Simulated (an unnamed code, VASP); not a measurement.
C: VASP beside the unnamed code

```
C
1.0
     1.78014    1.78014    0.00000
    -1.78014    1.78014    0.00000
     0.00000    1.78014    1.78014
C
2
Cartesian
  0.0000 1.7801 0.0000
  0.8901 2.6702 0.8901
```

Alike in both runs: functional r2SCAN; k mesh 16 × 16 × 16; occupations fermi-dirac, width 0.1 eV; no spin polarisation.

The unnamed code relaxed the structure, and its values are those at the end. VASP's run is a single point on that final structure, the one shown.

|  | VASP | unnamed code |
| --- | --- | --- |
| version | VASP 6.6.1 | unnamed code |
| potentials or method | VASP PAW PBE potentials, release 64 (C_h) | PAW with the unnamed code's default frozen-core files, scalar-relativistic |
| plane-wave cutoff (eV) | 1430 | 500 |
| valence electrons in the cell | 8 | 8 |

```csv
,VASP,unnamed code,unnamed code less VASP
pressure (GPa),-0.6,0.0,+0.63
```

VASP's potentials were made for PBE, not for r2SCAN.

Time and hardware:

- unnamed code: 4.4 s of wall time on 1 thread of an Intel Xeon at 2.3 GHz, started by `dft run input.yaml --threads 1 --pin off --max-ram 3072MiB --backend cpu --events-out ev --progress --plain --runs-dir out`.

Each run was timed once on a host shared with other jobs, which can slow it. The unnamed code's time covers its whole relaxation, of 4 steps. The unnamed code was a development build. These times show the scale of the cost.
